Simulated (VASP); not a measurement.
TaAs, 4 atoms in the cell. Symmetry: I4_1md, No. 109, tetragonal system. Conventional cell: a = 3.444 Å, b = 3.444 Å, c = 11.736 Å, α = 90.00°, β = 90.00°, γ = 90.00°. Ta (site symmetry 2mm) has 6 As at 2.61 to 2.62 Å and 8 Ta at 3.40 to 3.44 Å within 3.5 Å. Within 3.5 Å of As (site symmetry 2mm) lie 6 Ta at 2.61 to 2.62 Å and 8 As at 3.40 to 3.44 Å. 

```yaml
Program: VASP 6.6.1
Task: single point
Functional: PBE
Potentials_or_basis: VASP PAW PBE potentials, release 64 (Ta_pv, As)
Cutoff: 500 eV
k_mesh: 4 × 4 × 5
Occupations: gaussian, width 0.01 eV
Spin: no spin polarisation
Dipole_correction: no
Further_INCAR_settings: ALGO = Normal; EDIFF = 1e-06; NBANDS = 24; ISYM = 0
```

Potentials or basis: VASP PAW PBE potentials, release 64 (Ta_pv, As).

Launch:

```sh
$ cat potpaw_PBE.64/Ta_pv/POTCAR potpaw_PBE.64/As/POTCAR > POTCAR
$ mpirun -np 1 vasp_std > vasp.out
```

Hardware: 1 thread of Intel Xeon 8481C, on a shared host.

Question: How long does it take, and how much memory?

Answer: It took 3.5 min on 1 thread of Intel Xeon 8481C (shared host), peak memory 0.33 GiB. Counts: scf iterations 14, k points 42.
